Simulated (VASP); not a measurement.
# SnSe (Pnma) in VASP: a series of runs

SnSe is run at these levels: r2SCAN+rVV10, PBEsol; tasks: relaxation of cell and atoms.

Everything below comes from runs of VASP 6.6.1. Logs are shortened: lines on timing, memory, paths and dates and some standing lists are left out, and cuts for length are marked.

## (1) The cell of the first run

Symmetry: Pnma, No. 62, orthorhombic system. Conventional cell: a = 11.510 Å, b = 4.173 Å, c = 4.318 Å, α = 90.00°, β = 90.00°, γ = 90.00°. Sn (site symmetry m) has 6 Se at 2.74 to 3.47 Å and 2 Sn at 3.55 Å within 3.6 Å. Within 3.6 Å of Se (site symmetry m) lie 6 Sn at 2.74 to 3.47 Å.

## (2) Relaxation of cell and atoms, r2SCAN+rVV10

POSCAR reads:

```
SnSe
1.0
   11.5104048375      0.0000000000      0.0000000000
    0.0000000000      4.1732909913      0.0000000000
    0.0000000000      0.0000000000      4.3176701001
Sn Se
4 4
Direct
    0.6203096913      0.7500000000      0.4130631959
    0.8796903087      0.2500000000      0.9130631959
    0.3796903087      0.2500000000      0.5869368041
    0.1203096913      0.7500000000      0.0869368041
    0.1427491434      0.2500000000      0.5220513665
    0.6427491434      0.2500000000      0.9779486335
    0.3572508566      0.7500000000      0.0220513665
    0.8572508566      0.7500000000      0.4779486335
```

INCAR.step1 reads:

```
  ALGO = Normal
  EDIFF = 1E-4
  ENCUT = 600
  GGA = PE
  ISMEAR = -1
  KPAR = 4
  LASPH = True
  LCHARG = False
  LREAL = False
  LWAVE = True
  NELM = 80
  PREC = Accurate
  SIGMA = 0.03
```

INCAR.step2 reads:

```
  ALGO = Normal
  BPARAM = 11.95
  CPARAM = 0.0093
  EDIFF = 1E-6
  EDIFFG = -0.01
  ENCUT = 600
  IBRION = 2
  ISIF = 3
  ISMEAR = -1
  ISTART = 1
  IVDW_NL = 2
  KPAR = 4
  LASPH = True
  LCHARG = False
  LMIXTAU = True
  LREAL = False
  LUSE_VDW = True
  LWAVE = False
  METAGGA = R2SCAN
  NELM = 80
  NSW = 100
  PREC = Accurate
  SIGMA = 0.03
```

KPOINTS reads:

```
k-points
0
Gamma
  2 6 6
```

Potentials or basis: VASP PAW PBE potentials, release 64 (Sn_d, Se).

Command:

```sh
$ cat potpaw_PBE.64/Sn_d/POTCAR potpaw_PBE.64/Se/POTCAR > POTCAR
$ cp INCAR.step1 INCAR
$ mpirun -np 4 vasp_std > vasp.out
$ cp INCAR.step2 INCAR
$ mpirun -np 4 vasp_std > vasp.out
```

OUTCAR:

```text
BPARAM = 11.95
   EDIFF = 1E-6
   EDIFFG = -0.01
   ENCUT = 600
   IBRION = 2
   ISIF = 3
   ISMEAR = -1
   ISTART = 1
   IVDW_NL = 2
   LASPH = True
   LREAL = False
   METAGGA = R2SCAN
   NELM = 80
   NSW = 100
   PREC = Accurate

 ion  position               nearest neighbor table
   1  0.620  0.750  0.413-   8 2.74   6 2.82   6 2.82   6 3.22   6 3.22   3 3.55   3 3.55
   2  0.880  0.250  0.913-   6 2.74   8 2.82   8 2.82   8 3.22   8 3.22   4 3.55   4 3.55
   3  0.380  0.250  0.587-   5 2.74   7 2.82   7 2.82   7 3.22   7 3.22   1 3.55   1 3.55
   4  0.120  0.750  0.087-   7 2.74   5 2.82   5 2.82   5 3.22   5 3.22   2 3.55   2 3.55
   5  0.143  0.250  0.522-   3 2.74   4 2.82   4 2.82   4 3.22   4 3.22
   6  0.643  0.250  0.978-   2 2.74   1 2.82   1 2.82   1 3.22   1 3.22
   7  0.357  0.750  0.022-   4 2.74   3 2.82   3 2.82   3 3.22   3 3.22
   8  0.857  0.750  0.478-   1 2.74   2 2.82   2 2.82   2 3.22   2 3.22

  LATTYP: Found a simple orthorhombic cell.
 ALAT       =     4.1732909913
 B/A-ratio  =     1.0345959841
 C/A-ratio  =     2.7581122096

  Lattice vectors:

 A1 = (   0.0000000000,   4.1732909913,   0.0000000000)
 A2 = (   0.0000000000,   0.0000000000,   4.3176701001)
 A3 = (  11.5104048375,   0.0000000000,   0.0000000000)

Analysis of symmetry for initial positions (statically):
=====================================================================
 Subroutine PRICEL returns:
 Original cell was already a primitive cell.

 Routine SETGRP: Setting up the symmetry group for a
 simple orthorhombic supercell.

 Subroutine GETGRP returns: Found  8 space group operations
 (whereof  2 operations were pure point group operations)
 out of a pool of  8 trial point group operations.

The static configuration has the point symmetry S_2 .
 The point group associated with its full space group is D_2h.

Analysis of symmetry for dynamics (positions and initial velocities):
=====================================================================
 Subroutine PRICEL returns:
 Original cell was already a primitive cell.

 Routine SETGRP: Setting up the symmetry group for a
 simple orthorhombic supercell.

 Subroutine GETGRP returns: Found  8 space group operations
 (whereof  2 operations were pure point group operations)
 out of a pool of  8 trial point group operations.

The dynamic configuration has the point symmetry S_2 .
[... 127 lines left out ...]
   ISMEAR =    -1;   SIGMA  =   0.03  broadening in eV -4-tet -1-fermi 0-gaus
   EFERMI_NEDOS =   21; number of points for ismear=-14 and -15
   IALGO  =     38    algorithm
   IMIX   =      4    mixing-type and parameters
     AMIX     =   0.40;   BMIX     =  1.00
     AMIX_MAG =   1.60;   BMIX_MAG =  1.00
  volume/ion in A,a.u.               =      25.93       174.95
  Fermi-wavevector in a.u.,A,eV,Ry     =   1.191695  2.251978 19.322149  1.420138
  Thomas-Fermi vector in A             =   2.327751
   LORBIT       =      0    0 simple, 1 ext, 2 COOP (PROOUT), +10 PAW based schemes
   METAGGA = R2SCAN    functional components
   LHFCALC =     F    Hartree Fock is set to
   AEXX    =    0.0000 exact exchange contribution
   IVDW_NL    =     2    kernel type
   BPARAM     =11.9500
   IVDW    =     0    specifies the selected vdW correction
   LEPSILON=     F    determine dielectric tensor
   LRPA    =     F    only Hartree local field effects (RPA)
 conjugate gradient relaxation of ions
 non-spin polarized calculation
  energy-cutoff  :      600.00
  volume of cell :      207.40
 maximum number of plane-waves:      6956
 NGX is ok and might be reduce to    96

--------------------------------------- Ionic step        1  -------------------------------------------

 number of electron      80.0000004 magnetization

 Free energy of the ion-electron system (eV)
  ---------------------------------------------------
  ext. energy  EPLUGINS =         0.00000000
  ---------------------------------------------------
  free energy    TOTEN  =      -157.69324803 eV

  energy without entropy =     -157.69324709  energy(sigma->0) =     -157.69324756

------------------------ aborting loop because EDIFF is reached ----------------------------------------

  FORCE on cell =-STRESS in cart. coord.  units (eV):
  Direction    XX          YY          ZZ          XY          YZ          ZX
  --------------------------------------------------------------------------------------
  -------------------------------------------------------------------------------------
  Total        1.6013209      1.4342335      2.1776031      0.0000000      0.0000000      0.0000000
  in kB       12.3700149     11.0792849     16.8217269      0.0000000      0.0000000      0.0000000
  external PRESSURE =      13.4236755 kB  Pullay stress =       0.0000000 kB
[... 107 lines left out ...]
  FREE ENERGIE OF THE ION-ELECTRON SYSTEM (eV)
  ---------------------------------------------------
  free  energy   TOTEN  =      -157.7212124065 eV

  energy  without entropy=     -157.7212121581  energy(sigma->0) =     -157.72121228

[... ionic steps 4 to 33 ...]

--------------------------------------- Ionic step       34  -------------------------------------------

 number of electron      80.0000014 magnetization

------------------------ aborting loop because EDIFF is reached ----------------------------------------
[... 79 lines left out ...]
--------------------------------------- Ionic step       36  -------------------------------------------

 number of electron      80.0000013 magnetization

 Free energy of the ion-electron system (eV)
  ---------------------------------------------------
  ext. energy  EPLUGINS =         0.00000000
  ---------------------------------------------------
  free energy    TOTEN  =      -157.78277594 eV

  energy without entropy =     -157.78277592  energy(sigma->0) =     -157.78277593

 E-fermi :   5.4203     XC(G=0): -10.1681

 val. band max:        4.9680642857   @ k =   0.0000   0.0000   0.3333
 cond. band min:       5.8704386069   @ k =   0.0000   0.3333   0.0000
 fundamental gap:      0.9023743212
 Fermi energy:         5.4202693996

 k-point     1 :       0.0000    0.0000    0.0000
  band No.  band energies     occupation
      1     -16.9542      2.00000
      2     -16.9384      2.00000
      3     -16.9348      2.00000
      4     -16.9310      2.00000
      5     -16.9271      2.00000
      6     -16.9266      2.00000
[... 1213 lines left out ...]
     47       9.0782      0.00000
     48       9.0782      0.00000

 [... further k-points ...]
[... 5 lines left out ...]
  --------------------------------------------------------------------------------------
  -------------------------------------------------------------------------------------
  Total       -0.0105043     -0.0274833      0.0277798      0.0000000     -0.0000000      0.0000000
  in kB       -0.0769032     -0.2012091      0.2033802      0.0000000     -0.0000000      0.0000000
  external PRESSURE =      -0.0249107 kB  Pullay stress =       0.0000000 kB
[... 23 lines left out ...]
  FREE ENERGIE OF THE ION-ELECTRON SYSTEM (eV)
  ---------------------------------------------------
  free  energy   TOTEN  =      -157.7827759358 eV

  energy  without entropy=     -157.7827759191  energy(sigma->0) =     -157.78277593

 reached required accuracy - stopping structural energy minimisation
```

Run time: 1.9 h. Hardware: 4 MPI ranks of Intel Xeon 6975P-C (Granite Rapids), shared host; peak memory 1 GiB.

What came out:

| Property | Result |
| --- | --- |
| Free energy | -157.7828 eV |
| Relaxed volume | 27.36 Å³/atom |
| Relaxed cell | a = 11.598 Å, b = 4.134 Å, c = 4.564 Å, α = 90.00°, β = 90.00°, γ = 90.00° |
| Space group after relaxing (to 0.1 Å) | Pnma (No. 62) |
| Energy gained by relaxing | 11.2 meV/atom |
| Ionic steps | 36 |
| Pressure after relaxing | 0.0 GPa |
| Largest force after relaxing | 0.009 eV/Å |
| Band gap on the k mesh | 0.90 eV (least direct gap 1.18 eV) |

Forces in eV/Å, atoms in the order of the input:
```
Sn   0.002  0.000  0.002
Sn  -0.002  0.000  0.002
Sn  -0.002  0.000 -0.002
Sn   0.002  0.000 -0.002
Se  -0.009  0.000  0.003
Se  -0.009  0.000 -0.003
Se   0.009  0.000  0.003
Se   0.009  0.000 -0.003
```

The path:
```
step  energy change (eV)  largest force (eV/Å)  pressure (GPa)  volume (Å³)
   1              0.0000                0.1397            1.34       207.40
   2             -0.0278                0.2216           -0.36       213.99
   3             -0.0280                0.2156           -0.23       213.50
   4             -0.0452                0.1652           -0.15       214.42
   5             -0.0676                0.0981            0.13       216.75
   6             -0.0683                0.1213            0.20       217.23
   7             -0.0754                0.0378           -0.17       220.02
   8             -0.0758                0.0535           -0.11       219.49
   9             -0.0783                0.0597            0.02       219.08
  10             -0.0805                0.0816            0.34       218.12
  11             -0.0814                0.0746            0.30       218.28
  12             -0.0836                0.0536            0.18       218.76
  13             -0.0846                0.0313           -0.06       219.70
  14             -0.0847                0.0332            0.00       219.46
  15             -0.0852                0.0336           -0.01       219.46
  16             -0.0861                0.0352           -0.03       219.45
  17             -0.0863                0.0376           -0.06       219.43
  18             -0.0865                0.0366           -0.05       219.43
  19             -0.0869                0.0272           -0.03       219.22
  20             -0.0872                0.0268            0.01       218.91
  21             -0.0874                0.0229           -0.01       218.86
  22             -0.0877                0.0198           -0.07       218.69
  23             -0.0879                0.0157            0.00       218.38
  24             -0.0880                0.0148            0.03       218.24
  25             -0.0880                0.0138            0.09       217.97
  26             -0.0880                0.0150            0.04       218.15
  27             -0.0881                0.0156            0.04       218.16
  28             -0.0884                0.0200            0.03       218.19
  29             -0.0887                0.0294            0.00       218.25
  30             -0.0889                0.0240            0.02       218.28
  31             -0.0891                0.0163            0.03       218.33
  32             -0.0892                0.0127            0.07       218.42
  33             -0.0892                0.0090            0.05       218.39
  34             -0.0894                0.0084            0.02       218.60
  35             -0.0895                0.0073           -0.03       218.92
  36             -0.0895                0.0092            0.00       218.84
```

Final structure:
```cif
data_structure
_symmetry_space_group_name_H-M 'P 1'
_symmetry_Int_Tables_number 1
_cell_length_a 11.5977
_cell_length_b 4.1341
_cell_length_c 4.5644
_cell_angle_alpha 90.000
_cell_angle_beta 90.000
_cell_angle_gamma 90.000
_cell_volume 218.84
loop_
_atom_site_label
_atom_site_type_symbol
_atom_site_fract_x
_atom_site_fract_y
_atom_site_fract_z
_atom_site_occupancy
Sn1 Sn 0.61863 0.75000 0.38819 1
Sn2 Sn 0.88137 0.25000 0.88819 1
Sn3 Sn 0.38137 0.25000 0.61181 1
Sn4 Sn 0.11863 0.75000 0.11181 1
Se1 Se 0.14717 0.25000 0.51127 1
Se2 Se 0.64717 0.25000 0.98873 1
Se3 Se 0.35283 0.75000 0.01127 1
Se4 Se 0.85283 0.75000 0.48873 1
```

Caveat: the PAW data sets were made with another functional, which shifts forces and pressure a little; spin-orbit coupling is left out, which moves the levels of the heavy elements. A k mesh can miss the band edges.

## (3) Relaxation of cell and atoms, PBEsol

This run uses another cell than the first one, of 28.28 Å³/atom.

INCAR reads:

```
PREC = Accurate
ENCUT = 600
EDIFF = 1E-6
ISMEAR = -1
SIGMA = 0.03
LREAL = F
LASPH = T
NELM = 80
ALGO = Normal
ISIF = 3
LWAVE = F
LCHARG = F
GGA = PS
IBRION = 2
NSW = 100
EDIFFG = -0.01
```

KPOINTS reads:

```
Automatic mesh
0
Gamma
  2 6 4
```

POSCAR reads:

```
SnSe
1.0
   11.6644585000      0.0000000000      0.0000000000
    0.0000000000      4.1262509500      0.0000000000
    0.0000000000      0.0000000000      4.7009074500
Sn Se
4 4
Direct
    0.6187868500      0.7500000000      0.3765543000
    0.8812131500      0.2500000000      0.8765543000
    0.3812131500      0.2500000000      0.6234457000
    0.1187868500      0.7500000000      0.1234457000
    0.1485530300      0.2500000000      0.5091818000
    0.6485530300      0.2500000000      0.9908182000
    0.3514469700      0.7500000000      0.0091818000
    0.8514469700      0.7500000000      0.4908182000
```

Potentials or basis: VASP PAW PBE potentials, release 64 (Sn_d, Se).

Command:

```sh
$ cat potpaw_PBE.64/Sn_d/POTCAR potpaw_PBE.64/Se/POTCAR > POTCAR
$ mpirun -np 1 vasp_std > vasp.out
```

Wall time 2.2 h (1 thread of Oxide Virtual Turin-like, shared host); peak memory 0.54 GiB.

The run converged. Its results:

```yaml
Free_energy: -35.9174 eV
Relaxed_volume: 25.94 Å³/atom
Relaxed_cell: a = 11.514 Å, b = 4.177 Å, c = 4.314 Å, α = 90.00°, β = 90.00°, γ = 90.00°
Space_group_after_relaxing_to_0.1_Å: Pnma (No. 62)
Energy_gained_by_relaxing: 22.3 meV/atom
Ionic_steps: 41
Pressure_after_relaxing: 0.0 GPa
Largest_force_after_relaxing: 0.004 eV/Å
Band_gap_on_the_k_mesh: 0.45 eV (least direct gap 0.45 eV)
```

Forces on the atoms (eV/Å):
```
Sn   0.001  0.000  0.004
Sn  -0.001  0.000  0.004
Sn  -0.001  0.000 -0.004
Sn   0.001  0.000 -0.004
Se   0.001  0.000  0.002
Se   0.001  0.000 -0.002
Se  -0.001  0.000  0.002
Se  -0.001  0.000 -0.002
```

The path:
```tsv
step	energy change (eV)	largest force (eV/Å)	pressure (GPa)	volume (Å³)
1	0.0000	0.1284	-1.51	226.26
3	-0.0473	0.3303	0.32	217.24
5	-0.1439	0.0513	0.57	206.89
7	-0.1521	0.0835	-0.27	209.54
9	-0.1625	0.0644	-0.04	208.85
11	-0.1667	0.0836	0.27	207.01
13	-0.1694	0.0681	0.10	207.68
15	-0.1720	0.0635	-0.32	208.48
17	-0.1741	0.0348	0.00	207.56
19	-0.1741	0.0364	0.03	207.47
21	-0.1744	0.0334	0.04	207.51
23	-0.1757	0.0263	0.06	208.03
25	-0.1759	0.0167	-0.07	208.47
27	-0.1764	0.0198	0.01	208.03
29	-0.1767	0.0150	0.01	207.84
31	-0.1769	0.0169	0.01	207.79
33	-0.1775	0.0242	-0.06	207.56
35	-0.1777	0.0119	0.04	207.29
37	-0.1778	0.0087	0.04	207.27
39	-0.1781	0.0070	0.05	207.30
41	-0.1781	0.0037	0.01	207.50
```

Final structure:
```
CELL_PARAMETERS angstrom
11.51373 0.00000 0.00000
0.00000 4.17724 0.00000
0.00000 0.00000 4.31437
ATOMIC_POSITIONS crystal
Sn 0.62010 0.75000 0.41431
Sn 0.87990 0.25000 0.91431
Sn 0.37990 0.25000 0.58569
Sn 0.12010 0.75000 0.08569
Se 0.14267 0.25000 0.52176
Se 0.64267 0.25000 0.97824
Se 0.35733 0.75000 0.02176
Se 0.85733 0.75000 0.47824
```

Levels at points of the mesh, in eV from the valence-band top:
| k point | band 37 | band 38 | band 39 | band 40 | band 41 | band 42 | band 43 | band 44 |
| --- | --- | --- | --- | --- | --- | --- | --- | --- |
| (0.00, 0.00, 0.00) | -1.71 | -1.44 | -0.69 | -0.60 | 0.45 | 3.07 | 3.09 | 3.10 |
| (0.50, 0.00, 0.00) | -2.01 | -2.01 | -0.59 | -0.59 | 2.52 | 2.52 | 2.75 | 2.75 |
| (0.00, 0.50, 0.00) | -1.01 | -1.01 | -0.52 | -0.52 | 0.88 | 0.88 | 1.42 | 1.42 |
| (0.50, 0.50, 0.00) | -0.83 | -0.83 | -0.83 | -0.83 | 1.40 | 1.40 | 1.40 | 1.40 |
| (0.00, 0.00, 0.50) | -0.79 | -0.79 | -0.31 | -0.31 | 1.17 | 1.17 | 1.35 | 1.35 |
| (0.50, 0.00, 0.50) | -0.48 | -0.48 | -0.24 | -0.24 | 1.10 | 1.10 | 1.41 | 1.41 |
| (0.00, 0.50, 0.50) | -2.38 | -2.38 | -1.61 | -1.61 | 2.62 | 2.62 | 3.03 | 3.03 |
| (0.50, 0.50, 0.50) | -1.66 | -1.66 | -1.66 | -1.66 | 2.38 | 2.38 | 2.38 | 2.38 |

Caveat: semilocal functionals underestimate gaps, and a narrow one can read as zero; the PAW data sets were made with another functional, which shifts forces and pressure a little; spin-orbit coupling is left out, which moves the levels of the heavy elements. A k mesh can miss the band edges.
